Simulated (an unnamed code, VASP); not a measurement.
# One calculation of ZnO, two programs

```
Zn O
1.0
     5.60645   -0.00006    0.00006
    -0.00006    5.60723   -0.00007
     0.00004   -0.00004    3.28013
Zn O
4 4
Direct
  0.16594 0.18848 0.51418
  0.80265 0.82493 0.51420
  0.66596 0.32492 0.01422
  0.30263 0.68846 0.01419
  0.80258 0.18827 0.51420
  0.16603 0.82515 0.51421
  0.66602 0.68827 0.01420
  0.30259 0.32515 0.01419
```

Alike in both runs: functional PBE; k mesh 4 × 4 × 6; occupations gaussian, width 0.02 eV; no spin polarisation.

The unnamed code relaxed the structure, and its values are those at the end. VASP's run is a single point on that final structure, the one shown.

```csv
,VASP,unnamed code
version,VASP 6.6.1,unnamed code
potentials or method,"VASP PAW PBE potentials, release 64 (Zn, O), cutoff 520 eV","scalar-relativistic, plane waves, PAW"
valence electrons in the cell,72,72
```

|  | VASP | unnamed code | unnamed code less VASP |
| --- | --- | --- | --- |
| gap on the k mesh at the Fermi level (eV) | 0.75 | 0.76 | +0.014 |
| least direct gap on the mesh (eV) | 0.75 | 0.76 | +0.014 |
| pressure (GPa) | 0.9 | 0.0 | -0.90 |
| rms of the force components (eV/Å) | 0.003 | 0.001 | -0.0021 |

The functional is the same, so the differences come from potentials, cutoffs and numerics.

Cost of the runs:

- unnamed code: 135 s of wall time on 2 threads of an Intel Xeon at 2.7 GHz, started by `dft run input.yaml --threads 2 --pin off --max-ram 5120MiB --backend cpu --events-out ev --progress --plain --runs-dir out`.

Each time is that of a single run on a shared host, so it is rough. The unnamed code's time covers its whole relaxation, of 9 steps. The unnamed code was a development build.
